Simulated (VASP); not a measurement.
# PtSe2 in VASP: single point with PBE+D3(BJ)

Aim: the single point of PtSe2 with PBE+D3(BJ).

All numbers are computed with VASP 6.6.1; they aren't measurements. Logs are shortened: lines on timing, memory, paths and dates and some standing lists are left out, and cuts for length are marked.

## 1. The cell of the first run

The cell holds a slab with vacuum, 3 atoms: a = 3.706 Å, b = 3.706 Å, c = 18.150 Å, α = 90.00°, β = 90.00°, γ = 120.00°.

## 2. Single point, PBE+D3(BJ)

INCAR reads:

```
SYSTEM = PtSe2
PREC = Accurate ; ENCUT = 400
EDIFF = 1E-6 ; ISMEAR = 0
SIGMA = 0.05 ; LREAL = .False.
LASPH = .True. ; NELM = 120
ALGO = Normal ; ISIF = 2
LWAVE = .False. ; LCHARG = .False.
LDIPOL = .True. ; IDIPOL = 3
DIPOL = 0.5 0.5 0.293 ; GGA = PE
IVDW = 12 ; NBANDS = 18
GGA_COMPAT = .False. ; NELMDL = -8
```

KPOINTS reads:

```
Automatic mesh
0
Gamma
  9 9 1
  0 0 0
```

POSCAR reads:

```
PtSe2
1.0
    3.7062873557      0.0000000000      0.0000000000
   -1.8531436778      3.2097390037      0.0000000000
    0.0000000000      0.0000000000     18.1499252480
Pt Se
1 2
Direct
    0.0000000000      0.0000000000      0.2933875788
    0.3333333333      0.6666666667      0.3663885750
    0.6666666667      0.3333333333      0.2203865826
```

Potentials or basis: VASP PAW PBE potentials, release 64 (Pt, Se).

On the command line:

```bash
cat potpaw_PBE.64/Pt/POTCAR potpaw_PBE.64/Se/POTCAR > POTCAR
mpirun -np 1 vasp_std > vasp.out
```

OUTCAR:

```text
SYSTEM = PtSe2
   PREC = Accurate
   ENCUT = 400
   EDIFF = 1E-6
   ISMEAR = 0
   LREAL = .False.
   LASPH = .True.
   NELM = 120
   ISIF = 2
   GGA = PE
   IVDW = 12
   NELMDL = -8
 IVDW          = 12

 ion  position               nearest neighbor table
   1  0.000  0.000  0.293-   2 2.52   3 2.52   2 2.52   3 2.52   3 2.52   2 2.52
   2  0.333  0.667  0.366-   1 2.52   1 2.52   1 2.52
   3  0.667  0.333  0.220-   1 2.52   1 2.52   1 2.52

  LATTYP: Found a hexagonal cell.
 ALAT       =     3.7062873557
 C/A-ratio  =     4.8970636937

  Lattice vectors:

 A1 = (   3.7062873557,   0.0000000000,   0.0000000000)
 A2 = (  -1.8531436778,   3.2097390037,   0.0000000000)
 A3 = (   0.0000000000,   0.0000000000,  18.1499252480)

Analysis of symmetry for initial positions (statically):
=====================================================================
 Subroutine PRICEL returns:
 Original cell was already a primitive cell.

 Routine SETGRP: Setting up the symmetry group for a
 hexagonal supercell.

 Subroutine GETGRP returns: Found 12 space group operations
 (whereof  6 operations were pure point group operations)
 out of a pool of 24 trial point group operations.

The static configuration has the point symmetry C_3v.
 The point group associated with its full space group is D_3d.

Analysis of symmetry for dynamics (positions and initial velocities):
=====================================================================
 Subroutine PRICEL returns:
 Original cell was already a primitive cell.

 Routine SETGRP: Setting up the symmetry group for a
 hexagonal supercell.

 Subroutine GETGRP returns: Found 12 space group operations
 (whereof  6 operations were pure point group operations)
 out of a pool of 24 trial point group operations.

The dynamic configuration has the point symmetry C_3v.
 The point group associated with its full space group is D_3d.

 Subroutine INISYM returns: Found 12 space group operations
 (whereof  6 operations are pure point group operations),
 and found     1 'primitive' translations

----------------------------------------------------------------------------------------

                                     Primitive cell

  volume of cell :     215.9154

  direct lattice vectors                    reciprocal lattice vectors
     3.706287356  0.000000000  0.000000000     0.269811783  0.155775906  0.000000000
    -1.853143678  3.209739004  0.000000000     0.000000000  0.311551811  0.000000000
     0.000000000  0.000000000 18.149925248     0.000000000  0.000000000  0.055096646

  length of vectors
     3.706287356  3.706287356 18.149925248     0.311551811  0.311551811  0.055096646

  position of ions in fractional coordinates (direct lattice)
     0.000000000  0.000000000  0.293387579
     0.333333333  0.666666667  0.366388575
     0.666666667  0.333333333  0.220386583

  ion indices of the primitive-cell ions
   primitive index   ion index
                 1           1
                 2           2
                 3           3

----------------------------------------------------------------------------------------

 KPOINTS: Automatic mesh

Automatic generation of k-mesh.
 Grid dimensions read from file:
 generate k-points for:    9    9    1

 Generating k-lattice:

  Cartesian coordinates                     Fractional coordinates (reciprocal lattice)
     0.029979087  0.017308434  0.000000000     0.111111111 -0.000000000  0.000000000
     0.000000000  0.034616868  0.000000000     0.000000000  0.111111111  0.000000000
     0.000000000  0.000000000  0.055096646     0.000000000  0.000000000  1.000000000

  Length of vectors
     0.034616868  0.034616868  0.055096646

  Shift w.r.t. Gamma in fractional coordinates (k-lattice)
     0.000000000  0.000000000  0.000000000

 Subroutine IBZKPT returns following result:
 ===========================================

 Found     12 irreducible k-points:

 Following reciprocal coordinates:
            Coordinates               Weight
  0.000000  0.000000  0.000000      1.000000
  0.111111 -0.000000  0.000000      6.000000
  0.222222  0.000000  0.000000      6.000000
  0.333333 -0.000000  0.000000      6.000000
  0.444444  0.000000  0.000000      6.000000
  0.111111  0.111111  0.000000      6.000000
  0.222222  0.111111  0.000000     12.000000
  0.333333  0.111111  0.000000     12.000000
  0.444444  0.111111  0.000000      6.000000
  0.222222  0.222222  0.000000      6.000000
  0.333333  0.222222  0.000000     12.000000
  0.333333  0.333333  0.000000      2.000000
   k-points           NKPTS =     12   k-points in BZ     NKDIM =     12   number of bands    NBANDS=     18
   number of dos      NEDOS =    301   number of ions     NIONS =      3
   total plane-waves  NPLWV =  69120
   dimension x,y,z NGX =    24 NGY =   24 NGZ =  120
   dimension x,y,z NGXF=    48 NGYF=   48 NGZF=  240
   ions per type =               1   2
   NGX,Y,Z   is equivalent  to a cutoff of  10.77, 10.77, 10.99 a.u.
   NGXF,Y,Z  is equivalent  to a cutoff of  21.53, 21.53, 21.98 a.u.
 SYSTEM =  PtSe2
   PREC   = accura    normal or accurate (medium, high low for compatibility)
   ISTART =      0    job   : 0-new  1-cont  2-samecut
   ICHARG =      2    charge: 1-file 2-atom 10-const
   ISPIN  =      1    spin polarized calculation?
   LNONCOLLINEAR =      F non collinear calculations
   LSORBIT =      F    spin-orbit coupling
   LASPH  =      T    aspherical Exc in radial PAW
   ENCUT  =  400.0 eV  29.40 Ry    5.42 a.u.   6.04  6.04 29.60*2*pi/ulx,y,z
   NELM   =    120;   NELMIN=  2; NELMDL= -8     # of ELM steps
   EDIFF  = 0.1E-05   stopping-criterion for ELM
   LREAL  =      F    real-space projection
   EDIFFG = 0.1E-04   stopping-criterion for IOM
   NSW    =      0    number of steps for IOM
   IBRION =     -1    ionic relax: 0-MD 1-quasi-New 2-CG
   NFREE  =      0    steps in history (QN), initial steepest desc. (CG)
   ISIF   =      2    stress and relaxation
   ISYM   =      2    0-nonsym 1-usesym 2-fastsym
   POTIM  = 0.5000    time-step for ionic-motion
   TEBEG  =    0.0;   TEEND  =   0.0 temperature during run
   PSTRESS=    0.0 pullay stress
   NELECT =      22.0000    total number of electrons
   NUPDOWN=      -1.0000    fix difference up-down
   EMIN   =  10.00;   EMAX   =-10.00  energy-range for DOS
   EFERMI =   0.00;   METHOD = LEGACY
   ISMEAR =     0;   SIGMA  =   0.05  broadening in eV -4-tet -1-fermi 0-gaus
   EFERMI_NEDOS =   21; number of points for ismear=-14 and -15
   IALGO  =     38    algorithm
   IMIX   =      4    mixing-type and parameters
     AMIX     =   0.40;   BMIX     =  1.00
     AMIX_MAG =   1.60;   BMIX_MAG =  1.00
  volume/ion in A,a.u.               =      71.97       485.69
  Fermi-wavevector in a.u.,A,eV,Ry     =   0.764636  1.444952  7.954885  0.584668
  Thomas-Fermi vector in A             =   1.864581
   LORBIT       =      0    0 simple, 1 ext, 2 COOP (PROOUT), +10 PAW based schemes
   GGA     = PE    functional components
   LHFCALC =     F    Hartree Fock is set to
   AEXX    =    0.0000 exact exchange contribution
   IVDW    =    12    specifies the selected vdW correction
   LEPSILON=     F    determine dielectric tensor
   LRPA    =     F    only Hartree local field effects (RPA)
 non-spin polarized calculation
 Gauss-broadening in eV      SIGMA  =   0.05
  energy-cutoff  :      400.00
  volume of cell :      215.92
 maximum number of plane-waves:      3954
   NGX = 13   NGY = 13   NGZ = 59

 dipolmoment           0.000000      0.000000      0.000012 electrons x Angstroem

 number of electron      21.9999995 magnetization

 dipolmoment           0.000000      0.000000     -0.000001 electrons x Angstroem

 Free energy of the ion-electron system (eV)
  ---------------------------------------------------
  ext. energy  EPLUGINS =         0.00000000
  ---------------------------------------------------
  free energy    TOTEN  =       -14.28608104 eV

  energy without entropy =      -14.28608104  energy(sigma->0) =      -14.28608104

 E-fermi :  -2.2490     XC(G=0):  -3.7144

 val. band max:       -2.5253882678   @ k =   0.0000   0.0000   0.0000
 cond. band min:      -1.1743037093   @ k =   0.2222   0.0000   0.0000
 fundamental gap:      1.3510845585
 Fermi energy:        -2.2489550765

 k-point     1 :       0.0000    0.0000    0.0000
  band No.  band energies     occupation
      1     -16.5723      2.00000
      2     -14.8084      2.00000
      3      -7.6802      2.00000
      4      -7.6198      2.00000
      5      -7.6198      2.00000
      6      -5.4073      2.00000
[... 10 lines left out ...]
     17       3.2483      0.00000
     18       4.4470      0.00000

 k-point     2 :       0.1111   -0.0000    0.0000
  band No.  band energies     occupation
      1     -16.4398      2.00000
      2     -14.8142      2.00000
      3      -7.6488      2.00000
      4      -7.5440      2.00000
      5      -7.5419      2.00000
      6      -5.6026      2.00000
[... 10 lines left out ...]
     17       3.7654      0.00000
     18       4.5591      0.00000

 k-point     3 :       0.2222    0.0000    0.0000
  band No.  band energies     occupation
      1     -16.0735      2.00000
      2     -14.8328      2.00000
      3      -7.6636      2.00000
      4      -7.3613      2.00000
      5      -7.2055      2.00000
      6      -6.2980      2.00000
[... 10 lines left out ...]
     17       4.2354      0.00000
     18       5.0942      0.00000

 k-point     4 :       0.3333   -0.0000    0.0000
  band No.  band energies     occupation
      1     -15.5818      2.00000
      2     -14.8627      2.00000
      3      -7.9288      2.00000
      4      -7.2248      2.00000
      5      -7.1345      2.00000
      6      -6.4267      2.00000
[... 123 lines left out ...]
      4      -7.4128      2.00000
      5      -6.9068      2.00000
      6      -6.2981      2.00000
[... 10 lines left out ...]
     17       5.7343      0.00000
     18       5.9159      0.00000

 k-point    11 :       0.3333    0.2222    0.0000
  band No.  band energies     occupation
      1     -15.0227      2.00000
      2     -14.8997      2.00000
      3      -8.1267      2.00000
      4      -7.4000      2.00000
      5      -6.8779      2.00000
      6      -6.1349      2.00000
[... 10 lines left out ...]
     17       5.9664      0.00000
     18       6.4176      0.00000

 k-point    12 :       0.3333    0.3333    0.0000
  band No.  band energies     occupation
      1     -14.9075      2.00000
      2     -14.9075      2.00000
      3      -7.8108      2.00000
      4      -7.4360      2.00000
      5      -7.4360      2.00000
      6      -6.0037      2.00000
[... 10 lines left out ...]
     17       6.2515      0.00000
     18       6.4842      0.00000

------------------------ aborting loop because EDIFF is reached ----------------------------------------

 vacuum level on the upper side and lower side of the slab       (xc-potential included)        -0.113        -0.113

 Edisp (eV)   -0.89778

 E8    (eV) :    -0.4118

  FORCE on cell =-STRESS in cart. coord.  units (eV):
  Direction    XX          YY          ZZ          XY          YZ          ZX
  --------------------------------------------------------------------------------------
  -------------------------------------------------------------------------------------
  Total      -0.02111    -0.02111    -0.03409    -0.00000     0.00000     0.00000
  in kB      -0.15667    -0.15667    -0.25293    -0.00000     0.00000     0.00000
  external pressure =       -0.19 kB  Pullay stress =        0.00 kB

 VOLUME and BASIS-vectors are now :
 -----------------------------------------------------------------------------
  energy-cutoff  :      400.00
  volume of cell :      215.92
      direct lattice vectors                 reciprocal lattice vectors
     3.706287356  0.000000000  0.000000000     0.269811783  0.155775906  0.000000000
    -1.853143678  3.209739004  0.000000000     0.000000000  0.311551811  0.000000000
     0.000000000  0.000000000 18.149925248     0.000000000  0.000000000  0.055096646

 POSITION                                       TOTAL-FORCE (eV/Angst)
 -----------------------------------------------------------------------------------
      0.00000      0.00000      5.32496         0.000000      0.000000      0.000000
     -0.00000      2.13983      6.64993         0.000000     -0.000000     -0.000016
      1.85314      1.06991      4.00000        -0.000000      0.000000      0.000016
 -----------------------------------------------------------------------------------
    total drift:                                0.000000      0.000000      0.000013

  FREE ENERGIE OF THE ION-ELECTRON SYSTEM (eV)
  ---------------------------------------------------
  free  energy   TOTEN  =       -15.1838610692 eV

  energy  without entropy=      -15.1838610692  energy(sigma->0) =      -15.18386107

 vacuum level on the upper side and lower side of the slab         3.043         3.043
```

It took 81 s on 1 thread of Intel Xeon 8259CL, shared host; peak memory 0.26 GiB.

Results:

| Item | Value |
| --- | --- |
| Free energy | -15.1839 eV |
| Band gap on the k mesh | 1.35 eV, indirect (least direct gap 1.58 eV) |
| Dispersion energy per atom | -0.299 eV |

Caveat: spin-orbit coupling is left out, which moves the levels of the heavy elements.
